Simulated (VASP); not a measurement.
Input of a VASP 6.6.1 run:

The input INCAR:

```
SYSTEM = NiO2
PREC = Accurate
ENCUT = 600
EDIFF = 1E-6
ISMEAR = 0
SIGMA = 0.05
LREAL = .FALSE.
LASPH = .TRUE.
NELM = 120
ALGO = Normal
ISIF = 2
LWAVE = .FALSE.
LCHARG = .FALSE.
GGA = PS
NBANDS = 31
GGA_COMPAT = .FALSE.
```

The input KPOINTS:

```
Automatic mesh
0
G
  12 12 4
  0 0 0
```

File POSCAR:

```
NiO2
1.0
    2.7833395248      0.0000000000      0.0000000000
   -1.3916697624      2.3742860948      0.0000000000
    0.0000000000      0.0000000000     10.8430490062
Ni O
2 4
Direct
    0.0000000000      0.0000000000      0.0000000000
    0.0000000000      0.0000000000      0.5000000000
    0.6666666667      0.3333333333      0.0860929541
    0.6666666667      0.3333333333      0.4139070459
    0.3333333333      0.6666666667      0.9139070459
    0.3333333333      0.6666666667      0.5860929541
```

Potentials or basis: VASP PAW PBE potentials, release 64 (Ni, O).

Launch:

```bash
$ cat potpaw_PBE.64/Ni/POTCAR potpaw_PBE.64/O/POTCAR > POTCAR
$ mpirun -np 1 vasp_std > vasp.out
```

Task: Predict the pressure.

Result: 3.6 GPa.

Task: Predict the band gap on the k mesh.

Result: 1.16 eV (least direct gap 1.41 eV).

Forces in eV/Å, atoms in the order of the input:
```
Ni   0.000  0.000  0.000
Ni   0.000  0.000  0.000
O    0.000 -0.094  0.261
O    0.000 -0.094 -0.261
O    0.000  0.094 -0.261
O    0.000  0.094  0.261
```

Caveat: the cell stands under pressure; the PAW data sets were made with another functional, which shifts forces and pressure a little; the run has no spin polarisation. Spin polarisation is off, so any magnetic state and its effect on volume and gap are missing.

The PBEsol single point behind this (6 atoms in its input) took 7.9 min of wall time on one MPI rank of virtual AMD Turin. The host was shared, so the time is rough.
